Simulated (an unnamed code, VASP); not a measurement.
## Mn: VASP beside the unnamed code

```
Mn
1.0
     2.50103    0.00000    0.00000
    -1.25051    2.16596    0.00000
     0.00000    0.00000    8.11154
Mn
4
Direct
  0.00000 0.00000 0.00000
  0.00000 0.00000 0.50000
  0.33333 0.66667 0.25000
  0.66667 0.33333 0.75000
```

Alike in both runs: task single point; functional revPBE; k mesh 19 × 19 × 5; occupations fermi-dirac, width 0.05 eV; collinear spin.

|  | VASP | unnamed code |
| --- | --- | --- |
| version | VASP 6.6.1 | unnamed code |
| potentials or method | VASP PAW PBE potentials, release 64 (Mn_pv) | plane waves (420 eV) with PAW, scalar-relativistic |
| plane-wave cutoff (eV) | 520 | 420 |
| valence electrons in the cell | 52 | 60 |

The unnamed code gave:

```
net moment per atom (μB)                                      : 0.04
size of the moment on the site where the two differ most (μB) : 0.71
```

Problem. Which values does VASP return?

Solution. net moment per atom (μB): 0.04; size of the moment on the site where the two differ most (μB): 0.78.

VASP's potentials were made for PBE, not for revPBE. Site moments also hang on the region over which each program counts them. VASP's potentials hold 52 valence electrons a cell and the unnamed code's 60, so a difference there can come from the potentials and not from the codes.
